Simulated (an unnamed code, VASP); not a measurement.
## One calculation of Sn2TeS, two programs

```xyz
8
Lattice="4.2677 0.0000 0.0000 -2.1339 3.6959 0.0000 0.0000 0.0000 15.4982" Properties=species:S:1:pos:R:3 pbc="T T T"
Sn    0.0000    2.4640    9.6063
Sn    2.1339    1.2320    1.8572
Sn    2.1339    1.2320    5.4580
Sn    0.0000    2.4640   13.2070
Te    0.0000    0.0000    0.1251
Te    0.0000    0.0000    7.8742
S     0.0000    2.4640    4.1834
S     2.1339    1.2320   11.9325
```

Change from the starting cell: the structure that the rattled cell fell into.

Alike in both runs: functional PBE; k mesh 12 × 12 × 4; occupations gaussian, width 0.01 eV; no spin polarisation.

The unnamed code relaxed the structure, and its values are those at the end. VASP's run is a single point on that final structure, the one shown.

|  | VASP | unnamed code |
| --- | --- | --- |
| version | VASP 6.6.1 | unnamed code |
| potentials or method | VASP PAW PBE potentials, release 64 (Sn_d, Te, S) | scalar-relativistic, plane waves, PAW |
| plane-wave cutoff (eV) | 500 | 420 |
| valence electrons in the cell | 80 | 100 |

VASP gave:

| Item | Value |
| --- | --- |
| gap on the k mesh at the Fermi level (eV) | 0.08 |
| least direct gap on the mesh (eV) | 0.83 |
| pressure (GPa) | 0.0 |
| rms of the force components (eV/Å) | 0.005 |

Task: Estimate the unnamed code's values.

Result: gap on the k mesh at the Fermi level (eV): 0.08; least direct gap on the mesh (eV): 0.82; pressure (GPa): 0.0; rms of the force components (eV/Å): 0.002.

VASP's potentials hold 80 valence electrons a cell and the unnamed code's 100, so a difference there can come from the potentials and not from the codes.

Spin-orbit coupling is off throughout.

Cost of the runs:

|  | unnamed code | VASP |
| --- | --- | --- |
| wall time | 36 s | not given |
| run on | 4 threads | 1 core |
| processor | Intel Xeon 6975P-C (Granite Rapids) | Intel Xeon 6975P-C (Granite Rapids) |
| launch command | `dft run input.yaml --threads 4 --pin off --max-ram 8192MiB --backend cpu --events-out ev --progress --plain --runs-dir out` | `mpirun -np 1 vasp_std > vasp.out` |

Each time is that of a single run on a host shared with other jobs, which can slow it. The unnamed code's time covers its whole relaxation, of 4 steps. The unnamed code was a development build.
